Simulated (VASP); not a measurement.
# Sr (P6_3/mmc) in VASP: further runs

The runs below take Sr through single point, with PBE.

All numbers are computed with VASP 6.6.1; they aren't measurements. Logs are shortened: lines on timing, memory, paths and dates and some standing lists are left out, and cuts for length are marked.

## (1) The cell of the first run

The structure is hexagonal, space group P6_3/mmc (No. 194). The conventional cell has a = 4.272 Å, b = 4.272 Å, c = 6.999 Å, α = 90.00°, β = 90.00°, γ = 120.00°. Sr (site symmetry -6m2) has 12 Sr at 4.27 to 4.28 Å within 5.6 Å.

This isn't the form of Sr at room conditions, which is fcc.

## (2) Single point, PBE

Input file INCAR:

```
SYSTEM = Sr
ALGO = Normal ; EDIFF = 1E-7
ENCUT = 520 ; GGA = PE
ISIF = 2 ; ISMEAR = -1
LASPH = .True. ; LCHARG = .False.
LREAL = .False. ; LWAVE = .False.
NBANDS = 17 ; NELM = 60
PREC = Accurate ; SIGMA = 0.1
```

Input file KPOINTS:

```
k-points
0
Gamma
  9 9 5
  0 0 0
```

Input file POSCAR:

```
Sr
1.0
    4.2715452147      0.0000000000      0.0000000000
   -2.1357726073      3.6992666694      0.0000000000
    0.0000000000      0.0000000000      6.9994882487
Sr
2
Direct
    0.3333333333      0.6666666667      0.2500000000
    0.6666666667      0.3333333333      0.7500000000
```

Potentials or basis: VASP PAW PBE potentials, release 64 (Sr_sv).

Launch:

```
$ cat potpaw_PBE.64/Sr_sv/POTCAR > POTCAR
$ mpirun -np 1 vasp_std > vasp.out
```

OUTCAR:

```text
SYSTEM = Sr
   EDIFF = 1E-7
   ENCUT = 520
   GGA = PE
   ISIF = 2
   ISMEAR = -1
   LASPH = .True.
   LREAL = .False.
   NELM = 60
   PREC = Accurate

 ion  position               nearest neighbor table
   1  0.333  0.667  0.250-   2 4.28   2 4.28   2 4.28   2 4.28   2 4.28   2 4.28
   2  0.667  0.333  0.750-   1 4.28   1 4.28   1 4.28   1 4.28   1 4.28   1 4.28

  LATTYP: Found a hexagonal cell.
 ALAT       =     4.2715452147
 C/A-ratio  =     1.6386314312

  Lattice vectors:

 A1 = (   4.2715452147,   0.0000000000,   0.0000000000)
 A2 = (  -2.1357726073,   3.6992666694,   0.0000000000)
 A3 = (   0.0000000000,   0.0000000000,   6.9994882487)

Analysis of symmetry for initial positions (statically):
=====================================================================
 Subroutine PRICEL returns:
 Original cell was already a primitive cell.

 Routine SETGRP: Setting up the symmetry group for a
 hexagonal supercell.

 Subroutine GETGRP returns: Found 24 space group operations
 (whereof 12 operations were pure point group operations)
 out of a pool of 24 trial point group operations.

The static configuration has the point symmetry D_3d.
 The point group associated with its full space group is D_6h.

Analysis of symmetry for dynamics (positions and initial velocities):
=====================================================================
 Subroutine PRICEL returns:
 Original cell was already a primitive cell.

 Routine SETGRP: Setting up the symmetry group for a
 hexagonal supercell.

 Subroutine GETGRP returns: Found 24 space group operations
 (whereof 12 operations were pure point group operations)
 out of a pool of 24 trial point group operations.

The dynamic configuration has the point symmetry D_3d.
 The point group associated with its full space group is D_6h.

 Subroutine INISYM returns: Found 24 space group operations
 (whereof 12 operations are pure point group operations),
 and found     1 'primitive' translations

----------------------------------------------------------------------------------------

                                     Primitive cell

  volume of cell :     110.6030

  direct lattice vectors                    reciprocal lattice vectors
     4.271545215  0.000000000  0.000000000     0.234107319  0.135161924  0.000000000
    -2.135772607  3.699266669  0.000000000     0.000000000  0.270323848  0.000000000
     0.000000000  0.000000000  6.999488249     0.000000000  0.000000000  0.142867588
[... 83 lines left out ...]
   NELM   =     60;   NELMIN=  2; NELMDL= -5     # of ELM steps
   EDIFF  = 0.1E-06   stopping-criterion for ELM
   LREAL  =      F    real-space projection
   EDIFFG = 0.1E-05   stopping-criterion for IOM
   NSW    =      0    number of steps for IOM
   IBRION =     -1    ionic relax: 0-MD 1-quasi-New 2-CG
   NFREE  =      0    steps in history (QN), initial steepest desc. (CG)
   ISIF   =      2    stress and relaxation
   ISYM   =      2    0-nonsym 1-usesym 2-fastsym
   POTIM  = 0.5000    time-step for ionic-motion
   TEBEG  =    0.0;   TEEND  =   0.0 temperature during run
   PSTRESS=    0.0 pullay stress
   NELECT =      20.0000    total number of electrons
   NUPDOWN=      -1.0000    fix difference up-down
   EMIN   =  10.00;   EMAX   =-10.00  energy-range for DOS
   EFERMI =   0.00;   METHOD = LEGACY
   ISMEAR =    -1;   SIGMA  =   0.10  broadening in eV -4-tet -1-fermi 0-gaus
   EFERMI_NEDOS =   21; number of points for ismear=-14 and -15
   IALGO  =     38    algorithm
   IMIX   =      4    mixing-type and parameters
     AMIX     =   0.40;   BMIX     =  1.00
     AMIX_MAG =   1.60;   BMIX_MAG =  1.00
  volume/ion in A,a.u.               =      55.30       373.19
  Fermi-wavevector in a.u.,A,eV,Ry     =   0.925755  1.749422 11.660485  0.857021
  Thomas-Fermi vector in A             =   2.051643
   LORBIT       =      0    0 simple, 1 ext, 2 COOP (PROOUT), +10 PAW based schemes
   GGA     = PE    functional components
   LHFCALC =     F    Hartree Fock is set to
   AEXX    =    0.0000 exact exchange contribution
   IVDW    =     0    specifies the selected vdW correction
   LEPSILON=     F    determine dielectric tensor
   LRPA    =     F    only Hartree local field effects (RPA)
 non-spin polarized calculation
  energy-cutoff  :      520.00
  volume of cell :      110.60
 maximum number of plane-waves:      3003
 NGX is ok and might be reduce to    32

 number of electron      20.0000000 magnetization

 Free energy of the ion-electron system (eV)
  ---------------------------------------------------
  ext. energy  EPLUGINS =         0.00000000
  ---------------------------------------------------
  free energy    TOTEN  =        -3.31143370 eV

  energy without entropy =       -3.21643191  energy(sigma->0) =       -3.26393280

 E-fermi :   1.5495     XC(G=0):  -7.3328

 val. band max:        1.5062513558   @ k =   0.3333   0.3333   0.2000
 cond. band min:       1.5718188744   @ k =   0.2222  -0.0000   0.0000
 fundamental gap:      0.0655675186
 Fermi energy:         1.5495468907

 k-point     1 :       0.0000    0.0000    0.0000
  band No.  band energies     occupation
      1     -35.0539      2.00000
      2     -35.0406      2.00000
      3     -17.1310      2.00000
      4     -16.9704      2.00000
      5     -16.9704      2.00000
      6     -16.9445      2.00000
[... 457 lines left out ...]
      4     -17.0771      2.00000
      5     -17.0771      2.00000
      6     -17.0373      2.00000
[... 9 lines left out ...]
     16       5.4781      0.00000
     17       5.5268      0.00000

 [... further k-points ...]

------------------------ aborting loop because EDIFF is reached ----------------------------------------

  FORCE on cell =-STRESS in cart. coord.  units (eV):
  Direction    XX          YY          ZZ          XY          YZ          ZX
  --------------------------------------------------------------------------------------
  -------------------------------------------------------------------------------------
  Total        0.0036146      0.0036146      0.0088044      0.0000000     -0.0000000     -0.0000000
  in kB        0.0523606      0.0523606      0.1275387      0.0000000     -0.0000000     -0.0000000
  external PRESSURE =       0.0774200 kB  Pullay stress =       0.0000000 kB

 VOLUME and BASIS-vectors are now :
 -----------------------------------------------------------------------------
  energy-cutoff  :      520.00
  volume of cell :      110.60
      direct lattice vectors                 reciprocal lattice vectors
     4.271545215  0.000000000  0.000000000     0.234107319  0.135161924  0.000000000
    -2.135772607  3.699266669  0.000000000     0.000000000  0.270323848  0.000000000
     0.000000000  0.000000000  6.999488249     0.000000000  0.000000000  0.142867588

 POSITION                                       TOTAL-FORCE (eV/Angst)
 -----------------------------------------------------------------------------------
     -0.00000      2.46618      1.74987        -0.000000     -0.000000      0.000000
      2.13577      1.23309      5.24962         0.000000      0.000000      0.000000
 -----------------------------------------------------------------------------------
    total drift:                               -0.000000      0.000000     -0.000000

  FREE ENERGIE OF THE ION-ELECTRON SYSTEM (eV)
  ---------------------------------------------------
  free  energy   TOTEN  =        -3.3114336978 eV

  energy  without entropy=       -3.2164319079  energy(sigma->0) =       -3.26393280
```

stdout:

```text
POSCAR found type information on POSCAR Sr
 POSCAR found :  1 types and       2 ions
 scaLAPACK will be used
 LDA part: xc-table for (Slater+PW92), standard interpolation
 POSCAR, INCAR and KPOINTS ok, starting setup
 FFT: planning ... GRIDC
 FFT: planning ... GRID_SOFT
 FFT: planning ... GRID
 WAVECAR not read
 entering main loop
```

Run time: 30 s. Hardware: 1 thread of AMD EPYC 9R45 (Zen 5), shared host; peak memory 0.21 GiB.

What came out:

```
Free energy            : -3.3114 eV
Pressure               : 0.0 GPa
Band gap on the k mesh : zero (bands 10 and 11 overlap by 0.23 eV)
```

## (3) Single point, PBE (48.67 Å³/atom)

This run uses another cell than the first one, of 48.67 Å³/atom.

Input file INCAR:

```
ALGO     = Normal         # electronic algorithm
EDIFF    = 1E-7           # SCF threshold, eV
ENCUT    = 520            # plane-wave cutoff, eV
GGA      = PE             # functional
ISIF     = 2              # what is computed and relaxed
ISMEAR   = -1             # smearing method
LASPH    = True           # aspherical terms in the spheres
LCHARG   = False          # write CHGCAR
LREAL    = False          # projectors in reciprocal space
LWAVE    = False          # write WAVECAR
NBANDS   = 17             # bands
NELM     = 60             # most SCF steps
PREC     = Accurate       # precision mode
SIGMA    = 0.1            # smearing width, eV
```

Input file KPOINTS:

```
k-points
0
Gamma
  10 10 5
```

Input file POSCAR:

```
Sr
1.0
    4.0933533124      0.0000000000      0.0000000000
   -2.0466766562      3.5449479552      0.0000000000
    0.0000000000      0.0000000000      6.7074973968
Sr
2
Direct
    0.3333333333      0.6666666667      0.2500000000
    0.6666666667      0.3333333333      0.7500000000
```

Potentials or basis: VASP PAW PBE potentials, release 64 (Sr_sv).

Launch:

```
$ cat potpaw_PBE.64/Sr_sv/POTCAR > POTCAR
$ mpirun -np 1 vasp_std > vasp.out
```

Run time: 28 s. Hardware: 1 thread of AMD EPYC 9R45 (Zen 5), shared host; peak memory 0.2 GiB.

It converged, with:

```yaml
Free_energy: -3.2433 eV
Pressure: 1.8 GPa
Band_gap_on_the_k_mesh: zero (bands 10 and 11 overlap by 0.12 eV)
```

Stress tensor (GPa, compression positive):
```
1.78 0.00 0.00
0.00 1.78 0.00
0.00 0.00 1.87
```

Levels at points of the mesh, in eV from the Fermi level:
```csv
k point,band 7,band 8,band 9,band 10,band 11,band 12,band 13,band 14
"(0.00, 0.00, 0.00)",-18.21,-18.21,-3.81,-1.18,0.25,2.44,2.45,2.45
"(0.50, 0.00, 0.00)",-18.28,-18.26,-1.10,-0.49,-0.02,0.25,1.47,2.11
```

## (4) Single point, PBE (50.88 Å³/atom)

This run uses another cell than the first one, of 50.88 Å³/atom.

Input file INCAR:

```
SYSTEM = Sr
ALGO = Normal
EDIFF = 1E-6
ENCUT = 520
GGA = PE
ISIF = 2
ISMEAR = -1
LASPH = .TRUE.
LCHARG = .FALSE.
LREAL = .FALSE.
LWAVE = .FALSE.
NBANDS = 17
NELM = 80
PREC = Accurate
SIGMA = 0.1
```

Input file KPOINTS:

```
k-points
0
G
  10 10 5
  0 0 0
```

Input file POSCAR:

```
Sr
1.0
    4.1544571465      0.0000000000      0.0000000000
   -2.0772285732      3.5978654278      0.0000000000
    0.0000000000      0.0000000000      6.8076240600
Sr
2
Direct
    0.3333333333      0.6666666667      0.2500000000
    0.6666666667      0.3333333333      0.7500000000
```

Potentials or basis: VASP PAW PBE potentials, release 64 (Sr_sv).

Launch:

```
$ cat potpaw_PBE.64/Sr_sv/POTCAR > POTCAR
$ mpirun -np 1 vasp_std > vasp.out
```

OUTCAR:

```text
SYSTEM = Sr
   EDIFF = 1E-6
   ENCUT = 520
   GGA = PE
   ISIF = 2
   ISMEAR = -1
   LASPH = .TRUE.
   LREAL = .FALSE.
   NELM = 80
   PREC = Accurate

 ion  position               nearest neighbor table
   1  0.333  0.667  0.250-   2 4.16   2 4.16   2 4.16   2 4.16   2 4.16   2 4.16
   2  0.667  0.333  0.750-   1 4.16   1 4.16   1 4.16   1 4.16   1 4.16   1 4.16

  LATTYP: Found a hexagonal cell.
 ALAT       =     4.1544571465
 C/A-ratio  =     1.6386314312

  Lattice vectors:

 A1 = (   4.1544571465,   0.0000000000,   0.0000000000)
 A2 = (  -2.0772285732,   3.5978654278,   0.0000000000)
 A3 = (   0.0000000000,   0.0000000000,   6.8076240600)

Analysis of symmetry for initial positions (statically):
=====================================================================
 Subroutine PRICEL returns:
 Original cell was already a primitive cell.

 Routine SETGRP: Setting up the symmetry group for a
 hexagonal supercell.

 Subroutine GETGRP returns: Found 24 space group operations
 (whereof 12 operations were pure point group operations)
 out of a pool of 24 trial point group operations.

[... 163 lines left out ...]

 E-fermi :   1.8431     XC(G=0):  -7.5888

 val. band max:        1.8090277168   @ k =   0.3000   0.3000   0.4000
 cond. band min:       1.8591820420   @ k =   0.3000   0.3000   0.0000
 fundamental gap:      0.0501543252
 Fermi energy:         1.8430542495

 k-point     1 :       0.0000    0.0000    0.0000
  band No.  band energies     occupation
      1     -34.5976      2.00000
      2     -34.5778      2.00000
      3     -16.7235      2.00000
      4     -16.5056      2.00000
      5     -16.5056      2.00000
      6     -16.4714      2.00000
[... 457 lines left out ...]
      4     -16.6731      2.00000
      5     -16.5918      2.00000
      6     -16.5637      2.00000
[... 9 lines left out ...]
     16       5.9412      0.00000
     17       6.2547      0.00000

 [... further k-points ...]

------------------------ aborting loop because EDIFF is reached ----------------------------------------

  FORCE on cell =-STRESS in cart. coord.  units (eV):
  Direction    XX          YY          ZZ          XY          YZ          ZX
  --------------------------------------------------------------------------------------
  -------------------------------------------------------------------------------------
  Total        0.6897118      0.6897118      0.7331816      0.0000000      0.0000000      0.0000000
  in kB       10.8598413     10.8598413     11.5442932      0.0000000      0.0000000      0.0000000
  external PRESSURE =      11.0879919 kB  Pullay stress =       0.0000000 kB

 VOLUME and BASIS-vectors are now :
 -----------------------------------------------------------------------------
  energy-cutoff  :      520.00
  volume of cell :      101.75
      direct lattice vectors                 reciprocal lattice vectors
     4.154457147  0.000000000  0.000000000     0.240705335  0.138971290  0.000000000
    -2.077228573  3.597865428  0.000000000     0.000000000  0.277942580  0.000000000
     0.000000000  0.000000000  6.807624060     0.000000000  0.000000000  0.146894128

 POSITION                                       TOTAL-FORCE (eV/Angst)
 -----------------------------------------------------------------------------------
     -0.00000      2.39858      1.70191         0.000000      0.000000      0.000000
      2.07723      1.19929      5.10572        -0.000000      0.000000      0.000000
 -----------------------------------------------------------------------------------
    total drift:                               -0.000000      0.000000     -0.000000

  FREE ENERGIE OF THE ION-ELECTRON SYSTEM (eV)
  ---------------------------------------------------
  free  energy   TOTEN  =        -3.2836229609 eV

  energy  without entropy=       -3.1927010315  energy(sigma->0) =       -3.23816200
```

OSZICAR:

```text
N       E                     dE             d eps       ncg     rms          rms(c)
DAV:   1     0.110379886949E+03    0.11038E+03   -0.94552E+03  1428   0.996E+02
DAV:   2     0.493481573543E+01   -0.10545E+03   -0.10383E+03  1868   0.237E+02
DAV:   3    -0.314826927507E+01   -0.80831E+01   -0.80584E+01  2634   0.466E+01
DAV:   4    -0.328313783212E+01   -0.13487E+00   -0.13465E+00  1911   0.592E+00
DAV:   5    -0.328654845028E+01   -0.34106E-02   -0.34103E-02  2330   0.672E-01    0.169E+01
DAV:   6    -0.328430280739E+01    0.22456E-02   -0.12747E-02  1896   0.116E+00    0.961E+00
DAV:   7    -0.328344661551E+01    0.85619E-03   -0.22706E-02  1764   0.152E+00    0.403E-01
DAV:   8    -0.328354847240E+01   -0.10186E-03   -0.30612E-03  2312   0.261E-01    0.125E-01
DAV:   9    -0.328359522384E+01   -0.46751E-04   -0.97711E-05  2038   0.561E-02    0.483E-02
DAV:  10    -0.328362383731E+01   -0.28613E-04   -0.15189E-05  1864   0.315E-02    0.233E-02
DAV:  11    -0.328362296095E+01    0.87637E-06   -0.50337E-07  1420   0.468E-03
   1 F= -.32836230E+01 E0= -.32381620E+01  d E =-.909219E-01
```

stdout:

```text
POSCAR found type information on POSCAR Sr
 POSCAR found :  1 types and       2 ions
 scaLAPACK will be used
 LDA part: xc-table for (Slater+PW92), standard interpolation
 POSCAR, INCAR and KPOINTS ok, starting setup
 FFT: planning ... GRIDC
 FFT: planning ... GRID_SOFT
 FFT: planning ... GRID
 WAVECAR not read
 entering main loop
```

It took 26 s on 1 thread of AMD EPYC 9R45 (Zen 5), shared host; peak memory 0.22 GiB.

Results:

| Quantity | Value |
| --- | --- |
| Free energy | -3.2836 eV |
| Pressure | 1.1 GPa |
| Band gap on the k mesh | zero (bands 10 and 11 overlap by 0.12 eV) |

## (5) Single point, PBE (53.09 Å³/atom)

This run uses another cell than the first one, of 53.09 Å³/atom.

Input file INCAR:

```
SYSTEM = Sr
PREC = Accurate ; ENCUT = 520
EDIFF = 1E-7 ; ISMEAR = -1
SIGMA = 0.1 ; LREAL = .FALSE.
LASPH = .TRUE. ; NELM = 80
ALGO = Normal ; ISIF = 2
LWAVE = .FALSE. ; LCHARG = .TRUE.
GGA = PE ; LELF = .TRUE.
LVHAR = .TRUE. ; NBANDS = 17
```

Input file KPOINTS:

```
Automatic mesh
0
G
  10 10 5
  0 0 0
```

Input file POSCAR:

```
Sr
1.0
    4.2138145538      0.0000000000      0.0000000000
   -2.1069072769      3.6492704505      0.0000000000
    0.0000000000      0.0000000000      6.9048889733
Sr
2
Direct
    0.3333333333      0.6666666667      0.2500000000
    0.6666666667      0.3333333333      0.7500000000
```

Launch:

```
$ cat potpaw_PBE.64/Sr_sv/POTCAR > POTCAR
$ mpirun -np 1 vasp_std > vasp.out
```

Run time: 34 s. Hardware: 1 thread of AMD EPYC 9R45 (Zen 5), shared host; peak memory 0.22 GiB.

The run converged. Its results:

| Property | Result |
| --- | --- |
| Free energy | -3.3060 eV |
| Pressure | 0.5 GPa |
| Band gap on the k mesh | zero (bands 10 and 11 overlap by 0.12 eV) |

Levels at points of the mesh, in eV from the Fermi level:
| k point | band 8 | band 9 | band 10 | band 11 | band 12 | band 13 |
| --- | --- | --- | --- | --- | --- | --- |
| (0.00, 0.00, 0.00) | -18.40 | -3.69 | -1.14 | 0.11 | 2.35 | 2.36 |
| (0.50, 0.00, 0.00) | -18.44 | -1.10 | -0.51 | 0.06 | 0.26 | 1.36 |

## (6) Overview

```tsv
cell	k mesh	gap on the mesh (eV)	pressure (GPa)
a = 4.272, b = 4.272, c = 6.999 Å, angles 90.0, 90.0, 120.0°, 2 atoms	9 × 9 × 5	none	0.0
a = 4.093, b = 4.093, c = 6.707 Å, angles 90.0, 90.0, 120.0°, 2 atoms	10 × 10 × 5	none	1.8
a = 4.154, b = 4.154, c = 6.808 Å, angles 90.0, 90.0, 120.0°, 2 atoms	10 × 10 × 5	none	1.1
a = 4.214, b = 4.214, c = 6.905 Å, angles 90.0, 90.0, 120.0°, 2 atoms	10 × 10 × 5	none	0.5
```

Alike in all rows: task single point; level PBE; potentials or basis VASP PAW PBE potentials, release 64 (Sr_sv); no spin polarisation; cutoff (eV) 520; smearing fermi-dirac 0.1 eV.

Total energies depend on the potentials used, so only differences within one code and one set of settings carry meaning.

The gap in the log of VASP goes by the Fermi energy; the results here count the filled bands.